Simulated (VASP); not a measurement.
# CoCl2O2 (C2/m) in VASP: notebook

The runs below take CoCl2O2 through single point, with LDA+U.

Everything below comes from runs of VASP 6.6.1. Logs are shortened: lines on timing, memory, paths and dates and some standing lists are left out, and cuts for length are marked.

## (1) The cell of the first run

It takes space group C2/m (No. 12, monoclinic). Conventional cell: a = 6.353 Å, b = 6.022 Å, c = 3.318 Å, α = 90.00°, β = 97.04°, γ = 90.00°. Co (site symmetry 2/m) has 2 O at 1.69 Å and 4 Cl at 2.26 to 2.28 Å within 2.3 Å. Cl (site symmetry m) has 2 Co at 2.26 to 2.28 Å and 8 O at 2.43 to 2.93 Å and 6 Cl at 3.04 to 3.32 Å within 3.4 Å. O (site symmetry 2) has 1 Co at 1.69 Å within 2.2 Å.

## (2) Single point, LDA+U, collinear spin, ferromagnetic start

INCAR reads:

```
PREC = Accurate
ENCUT = 520
EDIFF = 1E-6
ISMEAR = -1
SIGMA = 0.05
LREAL = False
LASPH = True
NELM = 150
ALGO = Normal
ISIF = 2
LWAVE = False
LCHARG = False
ISPIN = 2
MAGMOM = 2 0 0 0 0
LORBIT = 11
LMAXMIX = 4
LDAU = True
LDAUTYPE = 2
LDAUL = 2 -1 -1
LDAUU = 2 0 0
LDAUJ = 0 0 0
LDAUPRINT = 1
GGA = CA
NBANDS = 30
```

KPOINTS reads:

```
Automatic mesh
0
Gamma
  5 5 8
```

POSCAR reads:

```
CoCl2O2
1.0
    3.1527084188     -3.0110530611      0.3865605788
    3.1527084188      3.0110530611      0.3865605788
    0.0031244097      0.0000000000      3.3178665626
Co Cl O
1 2 2
Direct
    0.0000000000      0.0000000000      0.0000000000
    0.7535109972      0.7535109972      0.5613388847
    0.2464890028      0.2464890028      0.4386611153
    0.7201554715      0.2798445285      0.0000000000
    0.2798445285      0.7201554715      0.0000000000
```

Potentials or basis: VASP PAW LDA potentials, release 64 (Co, Cl, O).

Command:

```
$ cat potpaw_LDA.64/Co/POTCAR potpaw_LDA.64/Cl/POTCAR potpaw_LDA.64/O/POTCAR > POTCAR
$ mpirun -np 1 vasp_std > vasp.out
```

OUTCAR:

```text
PREC = Accurate
   ENCUT = 520
   EDIFF = 1E-6
   ISMEAR = -1
   LREAL = False
   LASPH = True
   NELM = 150
   ISIF = 2
   ISPIN = 2
   LORBIT = 11
   GGA = CA

 ion  position               nearest neighbor table
   1  0.000  0.000  0.000-   4 1.69   5 1.69   2 2.26   3 2.26   2 2.28   3 2.28
   2  0.754  0.754  0.561-   1 2.26   1 2.28
   3  0.246  0.246  0.439-   1 2.26   1 2.28
   4  0.720  0.280  0.000-   1 1.69
   5  0.280  0.720  0.000-   1 1.69

  LATTYP: Found a base centered monoclinic cell.
 ALAT       =     6.3526370761
 B/A-ratio  =     0.9479694889
 C/A-ratio  =     0.5222820057
 COS(beta)  =    -0.1226354608

  Lattice vectors:

 A1 = (  -3.1527084188,   3.0110530611,  -0.3865605788)
 A2 = (  -3.1527084188,  -3.0110530611,  -0.3865605788)
 A3 = (   0.0031244097,   0.0000000000,   3.3178665626)

Analysis of symmetry for initial positions (statically):
=====================================================================
 Subroutine PRICEL returns:
 Original cell was already a primitive cell.

 Routine SETGRP: Setting up the symmetry group for a
 base centered monoclinic supercell.

 Subroutine GETGRP returns: Found  4 space group operations
 (whereof  4 operations were pure point group operations)
 out of a pool of  4 trial point group operations.

The static configuration has the point symmetry C_2h.

Analysis of symmetry for dynamics (positions and initial velocities):
=====================================================================
 Subroutine PRICEL returns:
 Original cell was already a primitive cell.

 Routine SETGRP: Setting up the symmetry group for a
 base centered monoclinic supercell.

 Subroutine GETGRP returns: Found  4 space group operations
 (whereof  4 operations were pure point group operations)
 out of a pool of  4 trial point group operations.

The dynamic configuration has the point symmetry C_2h.

Analysis of structural, dynamic, and magnetic symmetry:
=====================================================================
 Subroutine PRICEL returns:
 Original cell was already a primitive cell.

 Routine SETGRP: Setting up the symmetry group for a
 base centered monoclinic supercell.

 Subroutine GETGRP returns: Found  4 space group operations
 (whereof  4 operations were pure point group operations)
 out of a pool of  4 trial point group operations.

The overall configuration has the point symmetry C_2h.

 Subroutine INISYM returns: Found  4 space group operations
 (whereof  4 operations are pure point group operations),
 and found     1 'primitive' translations

----------------------------------------------------------------------------------------

                                     Primitive cell

  volume of cell :      62.9856

  direct lattice vectors                    reciprocal lattice vectors
     3.152708419 -3.011053061  0.386560579     0.158612111 -0.166054862 -0.000149364
     3.152708419  3.011053061  0.386560579     0.158612111  0.166054862 -0.000149364
     0.003124410  0.000000000  3.317866563    -0.036959406  0.000000000  0.301433303

  length of vectors
     4.376692814  4.376692814  3.317868034     0.229634582  0.229634582  0.303690688

  position of ions in fractional coordinates (direct lattice)
     0.000000000  0.000000000  0.000000000
     0.753510997  0.753510997  0.561338885
     0.246489003  0.246489003  0.438661115
[... 88 lines left out ...]
   ISIF   =      2    stress and relaxation
   ISYM   =      2    0-nonsym 1-usesym 2-fastsym
   POTIM  = 0.5000    time-step for ionic-motion
   TEBEG  =    0.0;   TEEND  =   0.0 temperature during run
   PSTRESS=    0.0 pullay stress
   NELECT =      35.0000    total number of electrons
   NUPDOWN=      -1.0000    fix difference up-down
   EMIN   =  10.00;   EMAX   =-10.00  energy-range for DOS
   EFERMI =   0.00;   METHOD = LEGACY
   ISMEAR =    -1;   SIGMA  =   0.05  broadening in eV -4-tet -1-fermi 0-gaus
   EFERMI_NEDOS =   21; number of points for ismear=-14 and -15
   IALGO  =     38    algorithm
   IMIX   =      4    mixing-type and parameters
     AMIX     =   0.40;   BMIX     =  1.00
     AMIX_MAG =   1.60;   BMIX_MAG =  1.00
  volume/ion in A,a.u.               =      12.60        85.01
  Fermi-wavevector in a.u.,A,eV,Ry     =   1.345914  2.543408 24.646729  1.811483
  Thomas-Fermi vector in A             =   2.473788
   LORBIT       =     11    0 simple, 1 ext, 2 COOP (PROOUT), +10 PAW based schemes
 LDA+U is selected, type is set to LDAUTYPE =  2
   angular momentum for each species LDAUL =     2   -1   -1
   U (eV)           for each species LDAUU =   2.0  0.0  0.0
   J (eV)           for each species LDAUJ =   0.0  0.0  0.0
   GGA     = CA    functional components
   LHFCALC =     F    Hartree Fock is set to
   AEXX    =    0.0000 exact exchange contribution
   IVDW    =     0    specifies the selected vdW correction
   LEPSILON=     F    determine dielectric tensor
   LRPA    =     F    only Hartree local field effects (RPA)
 spin polarized calculation
  energy-cutoff  :      520.00
  volume of cell :       62.99
 maximum number of plane-waves:      1706
 NGX is ok and might be reduce to    36

atom =   1  type =  1  l = 2

 onsite density matrix

spin component  1

  0.8816  0.0778  0.0000  0.0000  0.0000
  0.0778  0.9180  0.0000  0.0000  0.0000
  0.0000  0.0000  0.8711  0.0000 -0.1157
  0.0000  0.0000  0.0000  0.7545 -0.0154
  0.0000  0.0000 -0.1157 -0.0154  0.7456

spin component  2

  0.6074 -0.0626  0.0000  0.0000  0.0000
 -0.0626  0.5825  0.0000  0.0000  0.0000
  0.0000  0.0000  0.8542 -0.0027 -0.1316
  0.0000  0.0000 -0.0027  0.4815 -0.0203
  0.0000  0.0000 -0.1316 -0.0203  0.7085

 occupancies and eigenvectors

  o =  0.4790  v =  0.0000  0.0000  0.0000  0.0000  0.0000  0.0000  0.0000 -0.0474 -0.9923 -0.1149      0.0000  0.0000  0.0000  0.0000  0.0000  0.0000  0.0000  0.0000  0.0000  0.0000
  o =  0.5311  v =  0.0000  0.0000  0.0000  0.0000  0.0000 -0.6345 -0.7729  0.0000  0.0000  0.0000      0.0000  0.0000  0.0000  0.0000  0.0000  0.0000  0.0000  0.0000  0.0000  0.0000
  o =  0.6333  v =  0.0000  0.0000  0.0000  0.0000  0.0000  0.0000  0.0000  0.5067 -0.1230  0.8533      0.0000  0.0000  0.0000  0.0000  0.0000  0.0000  0.0000  0.0000  0.0000  0.0000
  o =  0.6588  v =  0.0000  0.0000  0.0000  0.0000  0.0000 -0.7729  0.6345  0.0000  0.0000  0.0000      0.0000  0.0000  0.0000  0.0000  0.0000  0.0000  0.0000  0.0000  0.0000  0.0000
  o =  0.6745  v =  0.0000  0.0000 -0.5006 -0.1629 -0.8502  0.0000  0.0000  0.0000  0.0000  0.0000      0.0000  0.0000  0.0000  0.0000  0.0000  0.0000  0.0000  0.0000  0.0000  0.0000
  o =  0.7564  v =  0.0000  0.0000 -0.1198  0.9857 -0.1183  0.0000  0.0000  0.0000  0.0000  0.0000      0.0000  0.0000  0.0000  0.0000  0.0000  0.0000  0.0000  0.0000  0.0000  0.0000
  o =  0.8199  v = -0.7836  0.6213  0.0000  0.0000  0.0000  0.0000  0.0000  0.0000  0.0000  0.0000      0.0000  0.0000  0.0000  0.0000  0.0000  0.0000  0.0000  0.0000  0.0000  0.0000
  o =  0.9319  v =  0.0000  0.0000  0.0000  0.0000  0.0000  0.0000  0.0000 -0.8608 -0.0178  0.5086      0.0000  0.0000  0.0000  0.0000  0.0000  0.0000  0.0000  0.0000  0.0000  0.0000
  o =  0.9403  v =  0.0000  0.0000 -0.8574 -0.0426  0.5129  0.0000  0.0000  0.0000  0.0000  0.0000      0.0000  0.0000  0.0000  0.0000  0.0000  0.0000  0.0000  0.0000  0.0000  0.0000
  o =  0.9797  v =  0.6213  0.7836  0.0000  0.0000  0.0000  0.0000  0.0000  0.0000  0.0000  0.0000      0.0000  0.0000  0.0000  0.0000  0.0000  0.0000  0.0000  0.0000  0.0000  0.0000

 number of electron      35.0000002 magnetization       1.4777835

 Free energy of the ion-electron system (eV)
  ---------------------------------------------------
  ext. energy  EPLUGINS =         0.00000000
  ---------------------------------------------------
  free energy    TOTEN  =       -22.44653694 eV

  energy without entropy =      -22.42204952  energy(sigma->0) =      -22.43429323

 E-fermi :   4.3976     XC(G=0): -11.5290

 val. band max:        4.3876672127   @ k =   0.4000  -0.0000   0.2500
 cond. band min:       4.4036651392   @ k =  -0.2000   0.2000   0.1250
 fundamental gap:      0.0159979264
 Fermi energy:         4.3975776043

 spin component 1

 k-point     1 :       0.0000    0.0000    0.0000
  band No.  band energies     occupation
      1     -14.2019      1.00000
      2     -12.3551      1.00000
      3     -10.6605      1.00000
      4     -10.3473      1.00000
      5      -2.4848      1.00000
      6      -2.2838      1.00000
[... 1529 lines left out ...]
     28      17.1320      0.00000
     29      19.3009      0.00000

 [... further k-points ...]

 [bands above 29 left out]

------------------------ aborting loop because EDIFF is reached ----------------------------------------

  FORCE on cell =-STRESS in cart. coord.  units (eV):
  Direction    XX          YY          ZZ          XY          YZ          ZX
  --------------------------------------------------------------------------------------
  -------------------------------------------------------------------------------------
  Total       -0.2716386     -0.6067752     -0.3340076      0.0000000      0.0000000      0.0371554
  in kB       -6.9097314    -15.4346724     -8.4962238      0.0000000      0.0000000      0.9451311
  external PRESSURE =     -10.2802092 kB  Pullay stress =       0.0000000 kB

 VOLUME and BASIS-vectors are now :
 -----------------------------------------------------------------------------
  energy-cutoff  :      520.00
  volume of cell :       62.99
      direct lattice vectors                 reciprocal lattice vectors
     3.152708419 -3.011053061  0.386560579     0.158612111 -0.166054862 -0.000149364
     3.152708419  3.011053061  0.386560579     0.158612111  0.166054862 -0.000149364
     0.003124410  0.000000000  3.317866563    -0.036959406  0.000000000  0.301433303

 POSITION                                       TOTAL-FORCE (eV/Angst)
 -----------------------------------------------------------------------------------
      0.00000      0.00000      0.00000         0.000000      0.000000      0.000000
      4.75295      0.00000      2.44500         0.051511      0.000000      0.015242
      1.55559      0.00000      1.64598        -0.051511      0.000000     -0.015242
      3.15271     -1.32580      0.38656         0.000000     -0.149657      0.000000
      3.15271      1.32580      0.38656         0.000000      0.149657      0.000000
 -----------------------------------------------------------------------------------
    total drift:                               -0.000000     -0.000000     -0.000000

  FREE ENERGIE OF THE ION-ELECTRON SYSTEM (eV)
  ---------------------------------------------------
  free  energy   TOTEN  =       -22.4465369442 eV

  energy  without entropy=      -22.4220495227  energy(sigma->0) =      -22.43429323

 total charge

# of ion       s       p       d       tot
------------------------------------------
    1        0.480   0.821   7.366   8.667
    2        1.634   3.315   0.000   4.949
    3        1.634   3.315   0.000   4.949
    4        1.604   3.216   0.000   4.820
    5        1.604   3.216   0.000   4.820
--------------------------------------------------
tot          6.956  13.883   7.366  28.205

 magnetization (x)

# of ion       s       p       d       tot
------------------------------------------
    1        0.004   0.002   0.938   0.944
    2        0.002  -0.025   0.000  -0.023
    3        0.002  -0.025   0.000  -0.023
    4        0.003   0.228   0.000   0.231
    5        0.003   0.228   0.000   0.231
--------------------------------------------------
tot          0.015   0.407   0.938   1.359
```

Run time: 2.1 min. Hardware: 1 thread of AMD EPYC 9R45 (Zen 5), shared host; peak memory 0.26 GiB.

What came out:

* Free energy: -22.4465 eV
* Pressure: -1.0 GPa
* Largest force: 0.150 eV/Å
* Net moment: 1.48 μB per cell
* Site moments: Co +0.94; Cl -0.02; O +0.23 μB
* Valence electrons inside the program's atomic spheres: Co 8.67; Cl 4.95; O 4.82

Forces in eV/Å, atoms in the order of the input:
```
Co   0.000  0.000  0.000
Cl   0.052  0.000  0.015
Cl  -0.052  0.000 -0.015
O    0.000 -0.150  0.000
O    0.000  0.150  0.000
```

Eigenvalues of the final occupation matrices:
```
    site  spin  trace               eigenvalues
site 1 d     1   4.17  0.67 0.76 0.82 0.94 0.98
site 1 d     2   3.23  0.48 0.53 0.63 0.66 0.93
```

Caveat: a cell with one magnetic atom can't hold antiferromagnetic order, which such compounds often take.

[end of part 1 of 2]
